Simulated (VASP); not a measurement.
# NdPbI4 (P4/mmm) in VASP: further runs, part 2 of 2

VASP 6.6.1. Earlier steps stand in the parts before.

## Step 3: Single point, PBE

This run uses another cell than the first one, of 40.23 Å³/atom.

INCAR

```
SYSTEM = NdPbI4
PREC = Accurate
ENCUT = 500
EDIFF = 1E-6
ISMEAR = 0
SIGMA = 0.1
LREAL = .False.
LASPH = .True.
NELM = 200
ALGO = Normal
ISIF = 2
LWAVE = .False.
LCHARG = .False.
GGA = PE
NBANDS = 36
GGA_COMPAT = .False.
LMAXMIX = 6
```

KPOINTS

```
regular mesh
0
Gamma
  8 8 6
  0 0 0
```

POSCAR

```
NdPbI4
1.0
    5.4961494566      0.0000000000      0.0000000000
    0.0000000000      5.4961494566      0.0000000000
    0.0000000000      0.0000000000      7.9899673367
Nd Pb I
1 1 4
Direct
    0.5000000000      0.5000000000      0.5000000000
    0.0000000000      0.0000000000      0.0000000000
    0.5000000000      0.0000000000      0.7385888049
    0.0000000000      0.5000000000      0.2614111951
    0.5000000000      0.0000000000      0.2614111951
    0.0000000000      0.5000000000      0.7385888049
```

Potentials or basis: VASP PAW PBE potentials, release 64 (Nd_3, Pb_d, I), 4f in core.

Started as:

```sh
> cat potpaw_PBE.64/Nd_3/POTCAR potpaw_PBE.64/Pb_d/POTCAR potpaw_PBE.64/I/POTCAR > POTCAR
> mpirun -np 1 vasp_std > vasp.out
```

OUTCAR:

```text
SYSTEM = NdPbI4
   PREC = Accurate
   ENCUT = 500
   EDIFF = 1E-6
   ISMEAR = 0
   LREAL = .False.
   LASPH = .True.
   NELM = 200
   ISIF = 2
   GGA = PE

 ion  position               nearest neighbor table
   1  0.500  0.500  0.500-   3 3.34   4 3.34   5 3.34   6 3.34   3 3.34   5 3.34   4 3.34   6 3.34

   2  0.000  0.000  0.000-   3 3.45   4 3.45   5 3.45   6 3.45   4 3.45   6 3.45   3 3.45   5 3.45

   3  0.500  0.000  0.739-   1 3.34   1 3.34   2 3.45   2 3.45
   4  0.000  0.500  0.261-   1 3.34   1 3.34   2 3.45   2 3.45
   5  0.500  0.000  0.261-   1 3.34   1 3.34   2 3.45   2 3.45
   6  0.000  0.500  0.739-   1 3.34   1 3.34   2 3.45   2 3.45

  LATTYP: Found a simple tetragonal cell.
 ALAT       =     5.4961494566
 C/A-ratio  =     1.4537390949

  Lattice vectors:

 A1 = (   5.4961494566,   0.0000000000,   0.0000000000)
 A2 = (   0.0000000000,   5.4961494566,   0.0000000000)
 A3 = (   0.0000000000,   0.0000000000,   7.9899673367)

Analysis of symmetry for initial positions (statically):
=====================================================================
 Subroutine PRICEL returns:
 Original cell was already a primitive cell.

 Routine SETGRP: Setting up the symmetry group for a
 simple tetragonal supercell.

 Subroutine GETGRP returns: Found 16 space group operations
 (whereof 16 operations were pure point group operations)
 out of a pool of 16 trial point group operations.

The static configuration has the point symmetry D_4h.

Analysis of symmetry for dynamics (positions and initial velocities):
=====================================================================
 Subroutine PRICEL returns:
 Original cell was already a primitive cell.

 Routine SETGRP: Setting up the symmetry group for a
 simple tetragonal supercell.

 Subroutine GETGRP returns: Found 16 space group operations
 (whereof 16 operations were pure point group operations)
[... 131 lines left out ...]
  volume/ion in A,a.u.               =      40.23       271.46
  Fermi-wavevector in a.u.,A,eV,Ry     =   0.987672  1.866430 13.272430  0.975496
  Thomas-Fermi vector in A             =   2.119143
   LORBIT       =      0    0 simple, 1 ext, 2 COOP (PROOUT), +10 PAW based schemes
   GGA     = PE    functional components
   LHFCALC =     F    Hartree Fock is set to
   AEXX    =    0.0000 exact exchange contribution
   IVDW    =     0    specifies the selected vdW correction
   LEPSILON=     F    determine dielectric tensor
   LRPA    =     F    only Hartree local field effects (RPA)
 non-spin polarized calculation
 Gauss-broadening in eV      SIGMA  =   0.10
  energy-cutoff  :      500.00
  volume of cell :      241.36
 maximum number of plane-waves:      6162
   NGX = 21   NGY = 21   NGZ = 29

 number of electron      52.9999988 magnetization

 Free energy of the ion-electron system (eV)
  ---------------------------------------------------
  ext. energy  EPLUGINS =         0.00000000
  ---------------------------------------------------
  free energy    TOTEN  =       -19.52069499 eV

  energy without entropy =      -19.49313888  energy(sigma->0) =      -19.50691693

 E-fermi :   5.1643     XC(G=0):  -8.3449

 val. band max:        5.1533266456   @ k =   0.3750   0.3750   0.3333
 cond. band min:       5.1690500857   @ k =   0.5000   0.2500   0.5000
 fundamental gap:      0.0157234401
 Fermi energy:         5.1642765915

 k-point     1 :       0.0000    0.0000    0.0000
  band No.  band energies     occupation
      1     -34.8444      2.00000
      2     -15.9585      2.00000
      3     -15.8882      2.00000
      4     -15.8882      2.00000
      5     -13.2130      2.00000
      6     -13.2023      2.00000
[... 925 lines left out ...]
     35       8.2691      0.00000
     36       8.8332      0.00000

 [... further k-points ...]

------------------------ aborting loop because EDIFF is reached ----------------------------------------

  FORCE on cell =-STRESS in cart. coord.  units (eV):
  Direction    XX          YY          ZZ          XY          YZ          ZX
  --------------------------------------------------------------------------------------
  -------------------------------------------------------------------------------------
  Total        0.0654181      0.0654181      0.0098004      0.0000000      0.0000000      0.0000000
  in kB        0.4342568      0.4342568      0.0650568      0.0000000      0.0000000      0.0000000
  external PRESSURE =       0.3111901 kB  Pullay stress =       0.0000000 kB

 VOLUME and BASIS-vectors are now :
 -----------------------------------------------------------------------------
  energy-cutoff  :      500.00
  volume of cell :      241.36
      direct lattice vectors                 reciprocal lattice vectors
     5.496149457  0.000000000  0.000000000     0.181945562  0.000000000  0.000000000
     0.000000000  5.496149457  0.000000000     0.000000000  0.181945562  0.000000000
     0.000000000  0.000000000  7.989967337     0.000000000  0.000000000  0.125156957

 POSITION                                       TOTAL-FORCE (eV/Angst)
 -----------------------------------------------------------------------------------
      2.74807      2.74807      3.99498         0.000000      0.000000     -0.000000
      0.00000      0.00000      0.00000         0.000000      0.000000     -0.000000
      2.74807      0.00000      5.90130         0.000000      0.000000      0.006137
      0.00000      2.74807      2.08867         0.000000     -0.000000     -0.006137
      2.74807      0.00000      2.08867        -0.000000      0.000000     -0.006137
      0.00000      2.74807      5.90130        -0.000000     -0.000000      0.006137
 -----------------------------------------------------------------------------------
    total drift:                                0.000000      0.000000     -0.000000

  FREE ENERGIE OF THE ION-ELECTRON SYSTEM (eV)
  ---------------------------------------------------
  free  energy   TOTEN  =       -19.5206949901 eV

  energy  without entropy=      -19.4931388772  energy(sigma->0) =      -19.50691693
```

Wall time 6.1 min (1 thread of Intel Xeon 6975P-C (Granite Rapids), shared host); peak memory 0.62 GiB.

What came out:

```yaml
Free_energy: -19.5207 eV
Pressure: 0.0 GPa
Largest_force: 0.006 eV/Å
Band_gap_on_the_k_mesh: zero (an odd number of electrons rules out a gap without spin polarisation)
```

Forces in eV/Å, atoms in the order of the input:
```
Nd   0.000  0.000  0.000
Pb   0.000  0.000  0.000
I    0.000  0.000  0.006
I    0.000  0.000 -0.006
I    0.000  0.000 -0.006
I    0.000  0.000  0.006
```

Caveat: spin-orbit coupling is left out, which moves the levels of the heavy elements; the 4f electrons are frozen in the core, so they carry no moment and show no levels; an odd number of electrons without spin polarisation forces a metal; a magnetic or distorted state may lie lower; the run has no spin polarisation. Spin polarisation is off, so any magnetic state and its effect on volume and gap are missing.

The gap in the log of VASP goes by the Fermi energy; the results here count the filled bands.